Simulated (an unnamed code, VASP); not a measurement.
## One calculation of AlNi, two programs

The input INCAR:

```
SYSTEM = AlNi
PREC     = Accurate       ! precision mode
ENCUT    = 600            ! plane-wave cutoff, eV
EDIFF    = 1E-6           ! SCF threshold, eV
ISMEAR   = 0              ! smearing method
SIGMA    = 0.15           ! smearing width, eV
LREAL    = .FALSE.        ! projectors in reciprocal space
LASPH    = .TRUE.         ! aspherical terms in the spheres
NELM     = 120            ! most SCF steps
ALGO     = Normal         ! electronic algorithm
ISIF     = 2              ! what is computed and relaxed
LWAVE    = .FALSE.        ! write WAVECAR
LCHARG   = .FALSE.        ! write CHGCAR
GGA      = PS             ! functional
NBANDS   = 21             ! bands
GGA_COMPAT= .FALSE.
```

KPOINTS

```
regular mesh
0
G
  18 18 18
  0 0 0
```

POSCAR

```
AlNi
1.0
   -2.8621655520      0.0000000000     -2.8621655520
    0.0000000000     -2.8621655520     -2.8621655520
   -2.8621655520     -2.8621655520      0.0000000000
Al Ni
2 2
Direct
    0.5000000000      0.5000000000      0.5741159204
    0.0000000000      0.0000000000     -0.0741159204
    0.2500000000      0.2500000000      0.2500000000
    0.7500000000      0.7500000000      0.7500000000
```

Input for the unnamed code:

```yaml
crystal:
  lattice:
    - [-2.862165552, 0.0, -2.862165552]
    - [0.0, -2.862165552, -2.862165552]
    - [-2.862165552, -2.862165552, 0.0]
  atoms:
    - { symbol: Al, position: [0.5, 0.5, 0.5741159204] }
    - { symbol: Al, position: [0.0, 0.0, -0.0741159204] }
    - { symbol: Ni, position: [0.25, 0.25, 0.25] }
    - { symbol: Ni, position: [0.75, 0.75, 0.75] }
basis:
  ecutwfc: 420
kpoints:
  mp_grid: { grid: [18, 18, 18] }
hamiltonian:
  xc: pbesol
scf:
  occupations: { method: gaussian, width: 0.15 }
output:
  forces: true
  stress: true
  eigenvalues: true
```

Change from the starting cell: mode 10 (343.1 1/cm) frozen in, largest displacement -0.300 Å.

Alike in both runs: task single point; functional PBEsol; k mesh 18 × 18 × 18; occupations gaussian, width 0.15 eV; no spin polarisation.

|  | VASP | unnamed code |
| --- | --- | --- |
| version | VASP 6.6.1 | unnamed code |
| potentials or method | VASP PAW PBE potentials, release 64 (Al, Ni) | scalar-relativistic, plane waves, PAW |
| plane-wave cutoff (eV) | 600 | 420 |
| valence electrons in the cell | 26 | 42 |

|  | VASP | unnamed code | unnamed code less VASP |
| --- | --- | --- | --- |
| gap on the k mesh at the Fermi level (eV) | none | none | - |
| pressure (GPa) | 10.3 | 10.0 | -0.23 |
| traceless stress, the component that is largest in VASP (GPa) | 3.90 | 3.96 | +0.053 |
| rms of the force components (eV/Å) | 1.640 | 1.634 | -0.0066 |

VASP's potentials were made for PBE, not for PBEsol. Atom by atom the forces differ by 0.007 eV/Å (rms over components). A gap of «none» marks a metal or a gap that the smearing closes. VASP's potentials hold 26 valence electrons a cell and the unnamed code's 42, so a difference there can come from the potentials and not from the codes.

Cost of the runs:

- unnamed code: 21 s of wall time on 2 threads of an Arm Neoverse V2, started by `dft run input.yaml --threads 2 --pin off --max-ram 5120MiB --backend cpu --events-out ev --progress --plain --runs-dir out`.

Each time is that of a single run on a shared host, so it is rough. A time includes anything else that the run computed. The unnamed code was a development build. These times show the scale of the cost.
